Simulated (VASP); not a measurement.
# YSi17HN24 (a cell with a defect) in VASP: single point with PBEsol

Aim: the single point of YSi17HN24 (a cell with a defect) with PBEsol.

Everything below comes from runs of VASP 6.6.1. Logs are shortened: lines on timing, memory, paths and dates and some standing lists are left out, and cuts for length are marked.

## Step 1: The cell of the first run

The cell holds a defect, 43 atoms: a = 7.625 Å, b = 7.625 Å, c = 8.731 Å, α = 90.00°, β = 90.00°, γ = 120.00°.

## Step 2: Single point, PBEsol

Input file INCAR:

```
PREC     = Accurate       # precision mode
ENCUT    = 520            # plane-wave cutoff, eV
EDIFF    = 1E-6           # SCF threshold, eV
ISMEAR   = -1             # smearing method
SIGMA    = 0.05           # smearing width, eV
LREAL    = Auto         
LASPH    = True           # aspherical terms in the spheres
NELM     = 120            # most SCF steps
ALGO     = Normal         # electronic algorithm
ISIF     = 2              # what is computed and relaxed
LWAVE    = False          # write WAVECAR
LCHARG   = False          # write CHGCAR
GGA      = PS             # functional
ISYM     = 0            
NBANDS   = 127            # bands
GGA_COMPAT= False
```

Input file KPOINTS:

```
Automatic mesh
0
Gamma
  1 1 1
  0.25 0.25 0.25
```

Input file POSCAR:

```
YSi17HN24
1.0
    7.6247150000      0.0000000000      0.0000000000
   -3.8123570000      6.6031970000      0.0000000000
    0.0000000000      0.0000000000      8.7312990000
Si Y N H
17 1 24 1
Direct
    0.1816040000      0.7705200000      0.0818750000
    0.1786350000      0.7625050000      0.4165050000
    0.1816290000      0.7703740000      0.7511790000
    0.2290010000      0.4012430000      0.0873250000
    0.2289390000      0.4011800000      0.7458160000
    0.5966670000      0.8373050000      0.0826660000
    0.5943470000      0.8402880000      0.4165050000
    0.5966570000      0.8373340000      0.7504160000
    0.8295710000      0.2570520000      0.2509320000
    0.8295900000      0.2571950000      0.5820940000
    0.8282370000      0.2465640000      0.9165030000
    0.7715390000      0.6078520000      0.2479980000
    0.7715840000      0.6079370000      0.5848610000
    0.7728250000      0.6052260000      0.9164430000
    0.4123800000      0.1802710000      0.2433740000
    0.4124870000      0.1801210000      0.5897460000
    0.4092690000      0.1787930000      0.9164910000
    0.0461790000      0.0802120000      0.4167190000
    0.3379440000      0.6665150000      0.0866910000
    0.3442550000      0.6785900000      0.4164230000
    0.3379590000      0.6664000000      0.7463570000
    0.6667440000      0.3507300000      0.2483870000
    0.6667520000      0.3508250000      0.5845500000
    0.6680010000      0.3458540000      0.9165010000
    0.3521940000      0.0294890000      0.0801730000
    0.3383390000      0.0334000000      0.4165290000
    0.3525730000      0.0292680000      0.7528880000
    0.9704230000      0.3204550000      0.0829890000
    0.9621550000      0.3212060000      0.4165600000
    0.9703680000      0.3206590000      0.7500960000
    0.7065720000      0.6848580000      0.0825720000
    0.7215370000      0.7013620000      0.4164640000
    0.7065820000      0.6848810000      0.7503910000
    0.6874670000      0.9869350000      0.2504670000
    0.6873570000      0.9869860000      0.5825300000
    0.6765500000      0.9818120000      0.9165470000
    0.0353230000      0.7212210000      0.2502670000
    0.0353770000      0.7211920000      0.5826520000
    0.0348410000      0.7094470000      0.9164580000
    0.2712630000      0.2929520000      0.2409950000
    0.2711010000      0.2924430000      0.5924000000
    0.2917580000      0.3247270000      0.9164940000
    0.2938460000      0.5250200000      0.4157350000
```

Potentials or basis: VASP PAW PBE potentials, release 64 (Si, Y_sv, N, H).

Run with:

```
$ cat potpaw_PBE.64/Si/POTCAR potpaw_PBE.64/Y_sv/POTCAR potpaw_PBE.64/N/POTCAR potpaw_PBE.64/H/POTCAR > POTCAR
$ mpirun -np 1 vasp_std > vasp.out
```

OUTCAR:

```text
PREC = Accurate
   ENCUT = 520
   EDIFF = 1E-6
   ISMEAR = -1
   LREAL = Auto
   LASPH = True
   NELM = 120
   ISIF = 2
   GGA = PS
   ISYM = 0

 ion  position               nearest neighbor table
   1  0.182  0.771  0.082-  19 1.73  25 1.74  39 1.74  37 1.77   3 2.89   2 2.92   6 2.94   4 3.01
                            15 3.06  17 3.06  14 3.08  12 3.09
   2  0.179  0.763  0.417-  20 1.68  38 1.75  37 1.75  26 1.80   7 2.92   1 2.92   3 2.92  18 3.06
                            13 3.09  12 3.09
   3  0.182  0.770  0.751-  21 1.73  27 1.74  39 1.74  38 1.77   1 2.89   2 2.92   8 2.94   5 3.01
                            16 3.06  17 3.06  14 3.08  13 3.09
   4  0.229  0.401  0.087-  40 1.69  28 1.75  42 1.75  19 1.76   5 2.98  15 3.00   1 3.01   9 3.03
                            17 3.05  11 3.06   6 3.10  18 3.58
   5  0.229  0.401  0.746-  41 1.69  30 1.75  42 1.75  21 1.76   4 2.98  16 3.00   3 3.01  10 3.03
                            17 3.05  11 3.06   8 3.10  18 3.57
   6  0.597  0.837  0.083-  36 1.74  19 1.74  31 1.74  34 1.77   8 2.90   7 2.92   1 2.94  12 3.04
                            14 3.07  11 3.07   4 3.10   9 3.14
   7  0.594  0.840  0.417-  20 1.67  34 1.75  35 1.75  32 1.76   6 2.92   8 2.92   2 2.92  18 2.99
                            13 3.09  12 3.09   9 3.12  10 3.12
   8  0.597  0.837  0.750-  36 1.74  21 1.74  33 1.74  35 1.77   6 2.90   7 2.92   3 2.94  13 3.04
                            14 3.07  11 3.07   5 3.10  10 3.14
   9  0.830  0.257  0.251-  29 1.69  22 1.71  28 1.74  34 1.78  10 2.89  11 2.92  12 2.92  15 2.93
                            18 2.98   4 3.03   7 3.12   6 3.14
  10  0.830  0.257  0.582-  29 1.69  23 1.71  30 1.74  35 1.79   9 2.89  13 2.92  11 2.92  16 2.93
                            18 2.98   5 3.03   7 3.12   8 3.14
  11  0.828  0.247  0.917-  24 1.73  30 1.73  28 1.73  36 1.75  10 2.92   9 2.92  14 2.97  17 2.97
                             5 3.06   4 3.06   8 3.07   6 3.07
  12  0.772  0.608  0.248-  22 1.71  31 1.72  37 1.75  32 1.76  14 2.90   9 2.92  13 2.94  15 3.03
                             6 3.04   7 3.09   2 3.09   1 3.09  18 3.46
  13  0.772  0.608  0.585-  23 1.71  33 1.72  38 1.75  32 1.76  14 2.90  10 2.92  12 2.94  16 3.03
                             8 3.04   7 3.09   2 3.09   3 3.09  18 3.46
  14  0.773  0.605  0.916-  24 1.72  33 1.74  31 1.74  39 1.74  12 2.90  13 2.90  11 2.97  17 3.04
                             8 3.07   6 3.07   3 3.08   1 3.08
  15  0.412  0.180  0.243-  40 1.68  22 1.71  25 1.74  26 1.80  17 2.85  18 2.92   9 2.93   4 3.00
                            16 3.02  12 3.03   1 3.06
  16  0.412  0.180  0.590-  41 1.68  23 1.71  27 1.74  26 1.80  17 2.85  18 2.92  10 2.93   5 3.00
                            15 3.02  13 3.03   3 3.06
  17  0.409  0.179  0.916-  24 1.73  25 1.74  27 1.74  42 1.74  16 2.85  15 2.85  11 2.97  14 3.04
                             5 3.05   4 3.05   1 3.06   3 3.06
  18  0.046  0.080  0.417-  29 2.23  41 2.27  40 2.27  26 2.43  32 2.71  35 2.85  34 2.85  16 2.92
                            15 2.92  10 2.98   9 2.98   7 2.99   2 3.06  38 3.06  37 3.06  13 3.46
  19  0.338  0.667  0.087-   1 1.73   6 1.74   4 1.76
  20  0.344  0.679  0.416-  43 1.03   7 1.67   2 1.68
  21  0.338  0.666  0.746-   3 1.73   8 1.74   5 1.76
  22  0.667  0.351  0.248-  12 1.71  15 1.71   9 1.71
[... 200 lines left out ...]
   IMIX   =      4    mixing-type and parameters
     AMIX     =   0.40;   BMIX     =  1.00
     AMIX_MAG =   1.60;   BMIX_MAG =  1.00
  volume/ion in A,a.u.               =      10.22        68.99
  Fermi-wavevector in a.u.,A,eV,Ry     =   1.259117  2.379385 21.570328  1.585374
  Thomas-Fermi vector in A             =   2.392692
   LORBIT       =      0    0 simple, 1 ext, 2 COOP (PROOUT), +10 PAW based schemes
   GGA     = PS    functional components
   LHFCALC =     F    Hartree Fock is set to
   AEXX    =    0.0000 exact exchange contribution
   IVDW    =     0    specifies the selected vdW correction
   LEPSILON=     F    determine dielectric tensor
   LRPA    =     F    only Hartree local field effects (RPA)
 non-spin polarized calculation
  energy-cutoff  :      520.00
  volume of cell :      439.60
 maximum number of plane-waves:     11845
 NGX is ok and might be reduce to    60
   NGX = 29   NGY = 29   NGZ = 33

 number of electron     200.0000001 magnetization

 Free energy of the ion-electron system (eV)
  ---------------------------------------------------
  ext. energy  EPLUGINS =         0.00000000
  ---------------------------------------------------
  free energy    TOTEN  =      -365.03880749 eV

  energy without entropy =     -365.03880749  energy(sigma->0) =     -365.03880749

 E-fermi :   7.6595     XC(G=0): -11.1770

 val. band max:        6.3732905485   @ k =  -0.2500  -0.2500   0.2500
 cond. band min:      10.5316916985   @ k =   0.5000  -0.2500   0.2500
 fundamental gap:      4.1584011499
 Fermi energy:         7.6595086808

 k-point     1 :       0.2500    0.2500    0.2500
  band No.  band energies     occupation
      1     -34.4105      2.00000
      2     -14.9155      2.00000
      3     -14.6590      2.00000
      4     -14.6173      2.00000
      5     -11.0751      2.00000
      6     -10.6113      2.00000
[... 679 lines left out ...]
    111      12.1776      0.00000
    112      12.2974      0.00000
 [bands above 112 left out]

------------------------ aborting loop because EDIFF is reached ----------------------------------------

  FORCE on cell =-STRESS in cart. coord.  units (eV):
  Direction    XX          YY          ZZ          XY          YZ          ZX
  --------------------------------------------------------------------------------------
  -------------------------------------------------------------------------------------
  Total       20.9734876     -0.9958791      3.2997650     -3.7882432     -0.0676443     -0.0247784
  in kB       76.4406737     -3.6296144     12.0264336    -13.8067579     -0.2465387     -0.0903081
  external PRESSURE =      28.2791643 kB  Pullay stress =       0.0000000 kB

 VOLUME and BASIS-vectors are now :
 -----------------------------------------------------------------------------
  energy-cutoff  :      520.00
  volume of cell :      439.60
      direct lattice vectors                 reciprocal lattice vectors
     7.624715000  0.000000000  0.000000000     0.131152443  0.075720887  0.000000000
    -3.812357000  6.603197000  0.000000000     0.000000000  0.151441794  0.000000000
     0.000000000  0.000000000  8.731299000     0.000000000  0.000000000  0.114530495

 POSITION                                       TOTAL-FORCE (eV/Angst)
 -----------------------------------------------------------------------------------
     -1.55282      5.08790      0.71488         0.069202      0.149252     -0.016277
     -1.54490      5.03497      3.63663         0.052267      0.135155     -0.014501
     -1.55207      5.08693      6.55877         0.068052      0.152797     -0.001410
      0.21639      2.64949      0.76246         0.116338     -0.018696     -0.014261
      0.21615      2.64907      6.51194         0.117248     -0.020237     -0.006718
      1.35731      5.52889      0.72178        -0.030168      0.007246     -0.020890
[... 35 lines left out ...]
      0.98660      2.14424      8.00218        -0.033593      0.048961      0.020104
      0.23893      3.46681      3.62991        -0.023714      0.017906      0.002646
 -----------------------------------------------------------------------------------
    total drift:                                0.006884     -0.007498     -0.002821

  FREE ENERGIE OF THE ION-ELECTRON SYSTEM (eV)
  ---------------------------------------------------
  free  energy   TOTEN  =      -365.0388074934 eV

  energy  without entropy=     -365.0388074934  energy(sigma->0) =     -365.03880749
```

Wall time 18 min (1 thread of Intel Xeon 8481C, shared host); peak memory 0.7 GiB.

What came out:

```
Free energy            : -365.0388 eV
Pressure               : 2.8 GPa
Largest force          : 0.196 eV/Å
Band gap on the k mesh : 4.16 eV
```

Forces in eV/Å, atoms in the order of the input:
```
Si   0.069  0.149 -0.016
Si   0.052  0.135 -0.015
Si   0.068  0.153 -0.001
Si   0.116 -0.019 -0.014
Si   0.117 -0.020 -0.007
Si  -0.030  0.007 -0.021
Si  -0.007  0.040 -0.001
Si  -0.033  0.006  0.010
Si  -0.029 -0.107 -0.044
Si  -0.035 -0.116  0.056
Si  -0.029 -0.137  0.013
Si  -0.102 -0.025  0.001
Si  -0.105 -0.028  0.021
Si  -0.120 -0.018  0.007
Si   0.019  0.003  0.039
Si   0.013  0.004 -0.041
Si   0.015  0.015 -0.003
Y    0.093 -0.040 -0.007
N   -0.021  0.044  0.004
N   -0.014 -0.030  0.002
N   -0.021  0.046 -0.007
N    0.031 -0.036 -0.009
N    0.031 -0.039  0.012
N   -0.006 -0.018  0.000
N   -0.025 -0.192  0.029
N   -0.047 -0.118 -0.002
N   -0.038 -0.179 -0.022
N   -0.110 -0.031 -0.013
N    0.007  0.066 -0.015
N   -0.094 -0.035 -0.003
N    0.028 -0.016 -0.005
N   -0.016  0.003 -0.003
N    0.031 -0.012 -0.012
N    0.035  0.130  0.073
N    0.042  0.127 -0.065
N    0.048  0.132 -0.002
N    0.074  0.013  0.038
N    0.067  0.016 -0.013
N    0.072  0.013  0.012
N   -0.038  0.020 -0.036
N   -0.052  0.028  0.034
N   -0.034  0.049  0.020
H   -0.024  0.018  0.003
```

Stress tensor (GPa, compression positive):
```
 7.64 -1.38 -0.01
-1.38 -0.36 -0.02
-0.01 -0.02  1.20
```

Caveat: the PAW data sets were made with another functional, which shifts forces and pressure a little.
